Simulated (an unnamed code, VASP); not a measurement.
CdO in VASP and in the unnamed code

INCAR

```
SYSTEM = CdO
  PREC = Accurate
  ENCUT = 700
  EDIFF = 1E-6
  ISMEAR = -1
  SIGMA = 0.05
  LREAL = .False.
  LASPH = .True.
  NELM = 120
  ALGO = Normal
  ISIF = 2
  LWAVE = .False.
  LCHARG = .False.
  GGA = RE
  IVDW = 13
  NBANDS = 20
  GGA_COMPAT = .False.
```

Contents of KPOINTS:

```
Automatic mesh
0
Gamma
  10 10 10
  0 0 0
```

POSCAR

```
CdO
1.0
    0.0000000000      2.3177461075      2.3177461075
    2.3177461075      0.0000000000      2.3177461075
    2.3177461075      2.3177461075      0.0000000000
Cd O
1 1
Direct
    0.0000000000      0.0000000000      0.0000000000
    0.5000000000      0.5000000000      0.5000000000
```

The input input.yaml:

```yaml
crystal:
  lattice:
    - [0.0, 2.3177461075, 2.3177461075]
    - [2.3177461075, 0.0, 2.3177461075]
    - [2.3177461075, 2.3177461075, 0.0]
  atoms:
    - { symbol: Cd, position: [0.0, 0.0, 0.0] }
    - { symbol: O, position: [0.5, 0.5, 0.5] }
hamiltonian:
  xc: revpbe
  pseudopotentials: { kind: paw }
  dispersion: d4
kpoints:
  mp_grid: { grid: [10, 10, 10] }
scf:
  occupations: { method: fermi_dirac, width: 0.05 }
output:
  forces: true
  stress: true
  eigenvalues: true
  write_density: true
  write_potential: true
  elf: true
  volumetric_format: npy
```

Alike in both runs: task single point; functional revPBE; dispersion D4; k mesh 10 × 10 × 10; occupations fermi-dirac, width 0.05 eV; no spin polarisation.

```csv
,VASP,unnamed code
version,VASP 6.6.1,unnamed code
potentials or method,"VASP PAW PBE potentials, release 64 (Cd_sv_GW, O)",unnamed-code PAW
plane-wave cutoff (eV),700,420
valence electrons in the cell,26,26
```

The unnamed code gave:

- gap on the k mesh at the Fermi level (eV): none
- pressure (GPa): 9.1

Question: What did VASP give for the same quantities?

Answer: gap on the k mesh at the Fermi level (eV): none; pressure (GPa): 8.9.

VASP's potentials were made for PBE, not for revPBE. A gap of «none» marks a metal or a gap that the smearing closes.

Cost of the runs:

- unnamed code: 1.2 s of wall time on 2 threads of an Arm Neoverse V1, started by `dft run input.yaml --threads 2 --pin off --max-ram 5120MiB --backend cpu --events-out ev --progress --plain --runs-dir out`.

Each run was timed once on a host shared with other jobs, which can slow it. A run may also have computed things that aren't shown. The unnamed code was a development build.
